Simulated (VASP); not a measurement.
A run of VASP 6.6.1 is set up as follows.

INCAR

```
PREC = Accurate
ENCUT = 500
EDIFF = 1E-8
ISMEAR = 0
SIGMA = 0.01
LREAL = False
LASPH = True
NELM = 120
ALGO = Normal
ISIF = 2
LWAVE = False
LCHARG = False
GGA = CA
IBRION = 8
NSW = 1
LEPSILON = True
GGA_COMPAT = False
```

Contents of KPOINTS:

```
regular mesh
0
Gamma
  8 8 8
```

POSCAR

```
GaAs
1.0
    0.0000000000      2.8013189491      2.8013189491
    2.8013189491      0.0000000000      2.8013189491
    2.8013189491      2.8013189491      0.0000000000
Ga As
1 1
Direct
    0.0000000000      0.0000000000      0.0000000000
    0.7500000000      0.7500000000      0.7500000000
```

Potentials or basis: VASP PAW LDA potentials, release 64 (Ga_d, As).

Command:

```sh
$ cat potpaw_LDA.64/Ga_d/POTCAR potpaw_LDA.64/As/POTCAR > POTCAR
$ mpirun -np 1 vasp_std > vasp.out
```

Predict the electronic dielectric tensor (diagonal).

28.47.

What does it give for the Born charges (mean of the diagonal)?

Ga +2.22; As -2.22 e.

What does it give for the highest phonon frequency at Γ, LO-TO splitting left out?

271 cm⁻¹.

Electronic dielectric tensor:
```
28.47  0.00  0.00
 0.00 28.47  0.00
 0.00  0.00 28.47
```

Time and hardware: the LDA phonon run behind this took 9.9 min of wall time on one MPI rank of Intel Xeon (Emerald Rapids). The host was shared, so the time is rough.
